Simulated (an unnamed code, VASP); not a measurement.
# One calculation of MgGaC6N6, two programs

File INCAR:

```
ALGO = Normal
EDIFF = 1E-6
ENCUT = 520
GGA = PE
ISIF = 2
ISMEAR = 0
ISPIN = 2
LASPH = T
LCHARG = F
LORBIT = 11
LREAL = F
LWAVE = F
MAGMOM = 0 0 1 1 1 1 1 1 1 1 1 1 1 1
NBANDS = 52
NELM = 150
PREC = Accurate
SIGMA = 0.1
```

File KPOINTS:

```
k-points
0
Gamma
  4 4 4
```

The input POSCAR:

```
MgGaC6N6
1.0
    0.0000000000      5.1350000000      5.1350000000
    5.1350000000      0.0000000000      5.1350000000
    5.1350000000      5.1350000000      0.0000000000
Mg Ga C N
1 1 6 6
Direct
    0.0000000000      0.0000000000      0.0000000000
    0.5000000000      0.5000000000      0.5000000000
    0.8072054500      0.1927945500      0.1927945500
    0.1927945500      0.8072054500      0.1927945500
    0.1927945500      0.1927945500      0.8072054500
    0.1927945500      0.8072054500      0.8072054500
    0.8072054500      0.1927945500      0.8072054500
    0.8072054500      0.8072054500      0.1927945500
    0.6932814000      0.3067186000      0.3067186000
    0.3067186000      0.6932814000      0.3067186000
    0.3067186000      0.3067186000      0.6932814000
    0.3067186000      0.6932814000      0.6932814000
    0.6932814000      0.3067186000      0.6932814000
    0.6932814000      0.6932814000      0.3067186000
```

Input for the unnamed code:

```yaml
crystal:
  lattice:
    - [0.0, 5.135, 5.135]
    - [5.135, 0.0, 5.135]
    - [5.135, 5.135, 0.0]
  atoms:
    - { symbol: Mg, position: [0.0, 0.0, 0.0] }
    - { symbol: Ga, position: [0.5, 0.5, 0.5] }
    - { symbol: C, position: [0.80720545, 0.19279455, 0.19279455], spin: 1.0 }
    - { symbol: C, position: [0.19279455, 0.80720545, 0.19279455], spin: 1.0 }
    - { symbol: C, position: [0.19279455, 0.19279455, 0.80720545], spin: 1.0 }
    - { symbol: C, position: [0.19279455, 0.80720545, 0.80720545], spin: 1.0 }
    - { symbol: C, position: [0.80720545, 0.19279455, 0.80720545], spin: 1.0 }
    - { symbol: C, position: [0.80720545, 0.80720545, 0.19279455], spin: 1.0 }
    - { symbol: "N", position: [0.6932814, 0.3067186, 0.3067186], spin: 1.0 }
    - { symbol: "N", position: [0.3067186, 0.6932814, 0.3067186], spin: 1.0 }
    - { symbol: "N", position: [0.3067186, 0.3067186, 0.6932814], spin: 1.0 }
    - { symbol: "N", position: [0.3067186, 0.6932814, 0.6932814], spin: 1.0 }
    - { symbol: "N", position: [0.6932814, 0.3067186, 0.6932814], spin: 1.0 }
    - { symbol: "N", position: [0.6932814, 0.6932814, 0.3067186], spin: 1.0 }
basis:
  ecutwfc: 420
kpoints:
  mp_grid: { grid: [4, 4, 4] }
hamiltonian:
  xc: pbe
scf:
  occupations: { method: gaussian, width: 0.1 }
  lower_state_search: "off"
output:
  forces: true
  stress: true
  eigenvalues: true
  populations: true
magnetization:
  spin_polarized: true
```

Alike in both runs: task single point; functional PBE; k mesh 4 × 4 × 4; occupations gaussian, width 0.1 eV; collinear spin.

```csv
,VASP,unnamed code
version,VASP 6.6.1,unnamed code
potentials or method,"VASP PAW PBE potentials, release 64 (Mg, Ga_d, C, N)","scalar-relativistic, plane waves, PAW"
plane-wave cutoff (eV),520,420
valence electrons in the cell,69,77
```

|  | VASP | unnamed code | unnamed code less VASP |
| --- | --- | --- | --- |
| gap on the k mesh at the Fermi level (eV) | none | none | - |
| pressure (GPa) | 8.1 | 7.7 | -0.47 |
| rms of the force components (eV/Å) | 1.118 | 1.290 | +0.1720 |
| net moment per atom (μB) | 0.07 | 0.07 | 0.000 |
| size of the moment on the site where the two differ most (μB) | 0.10 | 0.04 | -0.053 |

Site moments also hang on the region over which each program counts them. Atom by atom the forces differ by 0.198 eV/Å (rms over components). A gap of «none» marks a metal or a gap that the smearing closes. VASP's potentials hold 69 valence electrons a cell and the unnamed code's 77, so a difference there can come from the potentials and not from the codes. The unnamed code's warnings: seeded moment not kept.

Noted on VASP's run: the standard files for N, O and F lose accuracy on very short bonds.

Cost of the runs:

|  | unnamed code | VASP |
| --- | --- | --- |
| wall time | 26 s | not given |
| run on | 1 thread | 1 core |
| processor | Intel Xeon Platinum 8259CL (Skylake/Cascade Lake) | Intel Xeon 8259CL |
| launch command | `dft run input.yaml --threads 1 --pin off --max-ram 2560MiB --backend cpu --events-out ev --progress --plain --runs-dir out` | `mpirun -np 1 vasp_std > vasp.out` |

Each time is that of a single run on a shared host, so it is rough. A run may also have computed things that aren't shown. The unnamed code was a development build.
